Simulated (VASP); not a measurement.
# W in VASP: single point with LDA

Aim: the single point of W with LDA.

Program: VASP 6.6.1. These are calculated values, not measurements. Logs are shortened: lines on timing, memory, paths and dates and some standing lists are left out, and cuts for length are marked.

**1. The cell of the first run**

The cell holds a slab with vacuum, 3 atoms: a = 2.809 Å, b = 2.809 Å, c = 20.115 Å, α = 90.00°, β = 90.00°, γ = 120.00°.

**2. Single point, LDA**

Input file INCAR:

```
SYSTEM = W
PREC = Accurate
ENCUT = 400
EDIFF = 1E-6
ISMEAR = 0
SIGMA = 0.1
LREAL = .FALSE.
LASPH = .TRUE.
NELM = 120
ALGO = Normal
ISIF = 2
LWAVE = .FALSE.
LCHARG = .TRUE.
LDIPOL = .TRUE.
IDIPOL = 3
DIPOL = 0.5 0.5 0.314
LELF = .TRUE.
LVHAR = .TRUE.
LVACPOTAV = .TRUE.
NBANDS = 28
GGA_COMPAT = .FALSE.
NELMDL = -8
```

Input file KPOINTS:

```
regular mesh
0
G
  12 12 1
  0 0 0
```

Input file POSCAR:

```
W
1.0
    2.8093052383      0.0000000000      0.0000000000
   -1.4046526191      2.4329297033      0.0000000000
    0.0000000000      0.0000000000     20.1150044621
W
3
Direct
    0.6666666667      0.3333333333      0.1988565306
    0.3333333333      0.6666666667      0.3135708647
    0.0000000000      0.0000000000      0.4282874746
```

Potentials or basis: VASP PAW LDA potentials, release 64 (W_sv).

Launch:

```
cat potpaw_LDA.64/W_sv/POTCAR > POTCAR
mpirun -np 1 vasp_std > vasp.out
```

OUTCAR:

```text
SYSTEM = W
   PREC = Accurate
   ENCUT = 400
   EDIFF = 1E-6
   ISMEAR = 0
   LREAL = .FALSE.
   LASPH = .TRUE.
   NELM = 120
   ISIF = 2
   NELMDL = -8

 ion  position               nearest neighbor table
   1  0.667  0.333  0.199-   2 2.82   2 2.82   2 2.82
   2  0.333  0.667  0.314-   1 2.82   1 2.82   1 2.82   3 2.82   3 2.82   3 2.82
   3  0.000  0.000  0.428-   2 2.82   2 2.82   2 2.82

  LATTYP: Found a hexagonal cell.
 ALAT       =     2.8093052383
 C/A-ratio  =     7.1601348931

  Lattice vectors:

 A1 = (   2.8093052383,   0.0000000000,   0.0000000000)
 A2 = (  -1.4046526191,   2.4329297033,   0.0000000000)
 A3 = (   0.0000000000,   0.0000000000,  20.1150044621)

Analysis of symmetry for initial positions (statically):
=====================================================================
 Subroutine PRICEL returns:
 Original cell was already a primitive cell.

 Routine SETGRP: Setting up the symmetry group for a
 hexagonal supercell.

 Subroutine GETGRP returns: Found 12 space group operations
 (whereof  6 operations were pure point group operations)
 out of a pool of 24 trial point group operations.

The static configuration has the point symmetry C_3v.
 The point group associated with its full space group is D_3d.

Analysis of symmetry for dynamics (positions and initial velocities):
=====================================================================
 Subroutine PRICEL returns:
 Original cell was already a primitive cell.

 Routine SETGRP: Setting up the symmetry group for a
 hexagonal supercell.

 Subroutine GETGRP returns: Found 12 space group operations
 (whereof  6 operations were pure point group operations)
 out of a pool of 24 trial point group operations.

The dynamic configuration has the point symmetry C_3v.
 The point group associated with its full space group is D_3d.

 Subroutine INISYM returns: Found 12 space group operations
 (whereof  6 operations are pure point group operations),
 and found     1 'primitive' translations

----------------------------------------------------------------------------------------

                                     Primitive cell

  volume of cell :     137.4829

  direct lattice vectors                    reciprocal lattice vectors
     2.809305238  0.000000000  0.000000000     0.355959896  0.205513542  0.000000000
    -1.404652619  2.432929703  0.000000000     0.000000000  0.411027083  0.000000000
     0.000000000  0.000000000 20.115004462     0.000000000  0.000000000  0.049714133

  length of vectors
     2.809305238  2.809305238 20.115004462     0.411027083  0.411027083  0.049714133

  position of ions in fractional coordinates (direct lattice)
     0.666666667  0.333333333  0.198856531
     0.333333333  0.666666667  0.313570865
     0.000000000  0.000000000  0.428287475

  ion indices of the primitive-cell ions
   primitive index   ion index
                 1           1
                 2           2
                 3           3

----------------------------------------------------------------------------------------

 KPOINTS: regular mesh

Automatic generation of k-mesh.
 Grid dimensions read from file:
 generate k-points for:   12   12    1

 Generating k-lattice:

  Cartesian coordinates                     Fractional coordinates (reciprocal lattice)
     0.029663325  0.017126128  0.000000000     0.083333333 -0.000000000  0.000000000
     0.000000000  0.034252257  0.000000000     0.000000000  0.083333333  0.000000000
     0.000000000  0.000000000  0.049714133     0.000000000  0.000000000  1.000000000

  Length of vectors
     0.034252257  0.034252257  0.049714133

  Shift w.r.t. Gamma in fractional coordinates (k-lattice)
     0.000000000  0.000000000  0.000000000

 Subroutine IBZKPT returns following result:
 ===========================================

 Found     19 irreducible k-points:

 Following reciprocal coordinates:
            Coordinates               Weight
  0.000000  0.000000  0.000000      1.000000
  0.083333  0.000000  0.000000      6.000000
  0.166667  0.000000  0.000000      6.000000
  0.250000  0.000000  0.000000      6.000000
  0.333333  0.000000  0.000000      6.000000
  0.416667  0.000000  0.000000      6.000000
[... 11 lines left out ...]
  0.333333  0.250000  0.000000     12.000000
  0.333333  0.333333  0.000000      2.000000
   k-points           NKPTS =     19   k-points in BZ     NKDIM =     19   number of bands    NBANDS=     28
   number of dos      NEDOS =    301   number of ions     NIONS =      3
   total plane-waves  NPLWV =  45360
   dimension x,y,z NGX =    18 NGY =   18 NGZ =  140
   dimension x,y,z NGXF=    36 NGYF=   36 NGZF=  280
   ions per type =               3
   NGX,Y,Z   is equivalent  to a cutoff of  10.65, 10.65, 11.57 a.u.
   NGXF,Y,Z  is equivalent  to a cutoff of  21.30, 21.30, 23.14 a.u.
 SYSTEM =  W
   PREC   = accura    normal or accurate (medium, high low for compatibility)
   ISTART =      0    job   : 0-new  1-cont  2-samecut
   ICHARG =      2    charge: 1-file 2-atom 10-const
   ISPIN  =      1    spin polarized calculation?
   LNONCOLLINEAR =      F non collinear calculations
   LSORBIT =      F    spin-orbit coupling
   LASPH  =      T    aspherical Exc in radial PAW
   ENCUT  =  400.0 eV  29.40 Ry    5.42 a.u.   4.58  4.58 32.80*2*pi/ulx,y,z
   NELM   =    120;   NELMIN=  2; NELMDL= -8     # of ELM steps
   EDIFF  = 0.1E-05   stopping-criterion for ELM
   LREAL  =      F    real-space projection
   EDIFFG = 0.1E-04   stopping-criterion for IOM
   NSW    =      0    number of steps for IOM
   IBRION =     -1    ionic relax: 0-MD 1-quasi-New 2-CG
   NFREE  =      0    steps in history (QN), initial steepest desc. (CG)
   ISIF   =      2    stress and relaxation
   ISYM   =      2    0-nonsym 1-usesym 2-fastsym
   POTIM  = 0.5000    time-step for ionic-motion
   TEBEG  =    0.0;   TEEND  =   0.0 temperature during run
   PSTRESS=    0.0 pullay stress
   NELECT =      42.0000    total number of electrons
   NUPDOWN=      -1.0000    fix difference up-down
   EMIN   =  10.00;   EMAX   =-10.00  energy-range for DOS
   EFERMI =   0.00;   METHOD = LEGACY
   ISMEAR =     0;   SIGMA  =   0.10  broadening in eV -4-tet -1-fermi 0-gaus
   EFERMI_NEDOS =   21; number of points for ismear=-14 and -15
   IALGO  =     38    algorithm
   IMIX   =      4    mixing-type and parameters
     AMIX     =   0.40;   BMIX     =  1.00
     AMIX_MAG =   1.60;   BMIX_MAG =  1.00
  volume/ion in A,a.u.               =      45.83       309.26
  Fermi-wavevector in a.u.,A,eV,Ry     =   1.102576  2.083566 16.540235  1.215673
  Thomas-Fermi vector in A             =   2.239021
   LORBIT       =      0    0 simple, 1 ext, 2 COOP (PROOUT), +10 PAW based schemes
   GGA     = CA    functional components
   LHFCALC =     F    Hartree Fock is set to
   AEXX    =    0.0000 exact exchange contribution
   IVDW    =     0    specifies the selected vdW correction
   LEPSILON=     F    determine dielectric tensor
   LRPA    =     F    only Hartree local field effects (RPA)
 non-spin polarized calculation
 Gauss-broadening in eV      SIGMA  =   0.10
  energy-cutoff  :      400.00
  volume of cell :      137.48
 maximum number of plane-waves:      2530
   NGX =  9   NGY =  9   NGZ = 65

 dipolmoment           0.000000      0.000000     -0.000988 electrons x Angstroem

 number of electron      42.0000003 magnetization

 dipolmoment           0.000000      0.000000      0.000222 electrons x Angstroem

 Free energy of the ion-electron system (eV)
  ---------------------------------------------------
  ext. energy  EPLUGINS =         0.00000000
  ---------------------------------------------------
  free energy    TOTEN  =       -38.26545233 eV

  energy without entropy =      -38.24573149  energy(sigma->0) =      -38.25559191

 E-fermi :   0.4918     XC(G=0):  -5.8625

 val. band max:        0.4806678193   @ k =   0.0000   0.0000   0.0000
 cond. band min:       0.5006810182   @ k =   0.3333   0.0000   0.0000
 fundamental gap:      0.0200131989
 Fermi energy:         0.4917546326

 k-point     1 :       0.0000    0.0000    0.0000
  band No.  band energies     occupation
      1     -72.8121      2.00000
      2     -72.7400      2.00000
      3     -72.7115      2.00000
      4     -37.7906      2.00000
      5     -37.3455      2.00000
      6     -36.8681      2.00000
[... 20 lines left out ...]
     27       2.9322      0.00000
     28       3.4809      0.00000

 k-point     2 :       0.0833    0.0000    0.0000
  band No.  band energies     occupation
      1     -72.8050      2.00000
      2     -72.7342      2.00000
      3     -72.7068      2.00000
      4     -37.7694      2.00000
      5     -37.3444      2.00000
      6     -36.8853      2.00000
[... 20 lines left out ...]
     27       2.7102      0.00000
     28       3.5385      0.00000

 k-point     3 :       0.1667    0.0000    0.0000
  band No.  band energies     occupation
      1     -72.7853      2.00000
      2     -72.7182      2.00000
      3     -72.6942      2.00000
      4     -37.7112      2.00000
      5     -37.3580      2.00000
      6     -37.0118      2.00000
[... 20 lines left out ...]
     27       2.4661      0.00000
     28       3.5336      0.00000

 k-point     4 :       0.2500    0.0000    0.0000
  band No.  band energies     occupation
      1     -72.7578      2.00000
      2     -72.6964      2.00000
      3     -72.6774      2.00000
      4     -37.6374      2.00000
      5     -37.4582      2.00000
      6     -37.1843      2.00000
[... 423 lines left out ...]
     27       5.3400      0.00000
     28       7.0851      0.00000

 k-point    18 :       0.3333    0.2500    0.0000
  band No.  band energies     occupation
      1     -72.6878      2.00000
      2     -72.6462      2.00000
      3     -72.6403      2.00000
      4     -37.7071      2.00000
      5     -37.5777      2.00000
      6     -37.4774      2.00000
[... 20 lines left out ...]
     27       5.0816      0.00000
     28       7.9894      0.00000

 k-point    19 :       0.3333    0.3333    0.0000
  band No.  band energies     occupation
      1     -72.6835      2.00000
      2     -72.6439      2.00000
      3     -72.6380      2.00000
      4     -37.5923      2.00000
      5     -37.5920      2.00000
      6     -37.5181      2.00000
[... 20 lines left out ...]
     27       4.7930      0.00000
     28       8.1704      0.00000

------------------------ aborting loop because EDIFF is reached ----------------------------------------

  FORCE on cell =-STRESS in cart. coord.  units (eV):
  Direction    XX          YY          ZZ          XY          YZ          ZX
  --------------------------------------------------------------------------------------
  -------------------------------------------------------------------------------------
  Total       -7.1184364     -7.1184364      0.2549230     -0.0000000      0.0000000      0.0000000
  in kB      -82.9557647    -82.9557647      2.9707829     -0.0000000      0.0000000      0.0000000
  external PRESSURE =     -54.3135822 kB  Pullay stress =       0.0000000 kB

 VOLUME and BASIS-vectors are now :
 -----------------------------------------------------------------------------
  energy-cutoff  :      400.00
  volume of cell :      137.48
      direct lattice vectors                 reciprocal lattice vectors
     2.809305238  0.000000000  0.000000000     0.355959896  0.205513542  0.000000000
    -1.404652619  2.432929703  0.000000000     0.000000000  0.411027083  0.000000000
     0.000000000  0.000000000 20.115004462     0.000000000  0.000000000  0.049714133

 POSITION                                       TOTAL-FORCE (eV/Angst)
 -----------------------------------------------------------------------------------
      1.40465      0.81098      4.00000         0.000000     -0.000000     -0.063406
     -0.00000      1.62195      6.30748        -0.000000     -0.000000     -0.000000
      0.00000      0.00000      8.61500         0.000000      0.000000      0.063406
 -----------------------------------------------------------------------------------
    total drift:                                0.000000      0.000000      0.058779

  FREE ENERGIE OF THE ION-ELECTRON SYSTEM (eV)
  ---------------------------------------------------
  free  energy   TOTEN  =       -38.2654523281 eV

  energy  without entropy=      -38.2457314927  energy(sigma->0) =      -38.25559191

 vacuum level on the upper side and lower side of the slab         5.684         5.678
```

Wall time 50 s (1 thread of Intel Xeon 8481C, shared host); peak memory 0.18 GiB.

Results:

| Quantity | Value |
| --- | --- |
| Free energy | -38.2655 eV |
| Largest force | 0.063 eV/Å |
| Band gap on the k mesh | zero (bands 21 and 22 overlap by 1.73 eV) |

Forces in eV/Å, atoms in the order of the input:
```
W    0.000  0.000 -0.063
W    0.000  0.000  0.000
W    0.000  0.000  0.063
```

Caveat: spin-orbit coupling is left out, which moves the levels of the heavy elements.

The gap in the log of VASP goes by the Fermi energy; the results here count the filled bands.